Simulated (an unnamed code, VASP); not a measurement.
# Two plane-wave programs on As

```
As
1.0
     1.89067    1.09158    3.36746
    -1.89067    1.09158    3.36746
     0.00000   -2.18316    3.36746
As
2
Direct
  0.76980 0.76980 0.76980
  0.23020 0.23020 0.23020
```

Alike in both runs: functional PBEsol; k mesh 15 × 15 × 15; occupations gaussian, width 0.1 eV; no spin polarisation.

The unnamed code relaxed the structure, and its values are those at the end. VASP's run is a single point on that final structure, the one shown.

|  | VASP | unnamed code |
| --- | --- | --- |
| version | VASP 6.6.1 | unnamed code |
| potentials or method | VASP PAW PBE potentials, release 64 (As_d) | scalar-relativistic, plane waves, PAW |
| plane-wave cutoff (eV) | 510 | 420 |
| valence electrons in the cell | 30 | 30 |

```csv
,VASP,unnamed code,unnamed code less VASP
gap on the k mesh at the Fermi level (eV),none,none,-
pressure (GPa),0.3,0.0,-0.28
rms of the force components (eV/Å),0.004,0.001,-0.0030
```

VASP's potentials were made for PBE, not for PBEsol. A gap of «none» marks a metal or a gap that the smearing closes.

Cost of the runs:

- unnamed code: 55 s of wall time on 1 thread of an Arm Neoverse V1, started by `dft run input.yaml --threads 1 --pin off --max-ram 2560MiB --backend cpu --events-out ev --progress --plain --runs-dir out`.

Each run was timed once on a shared host, so it is rough. The unnamed code's time covers its whole relaxation, of 4 steps. The unnamed code was a development build.
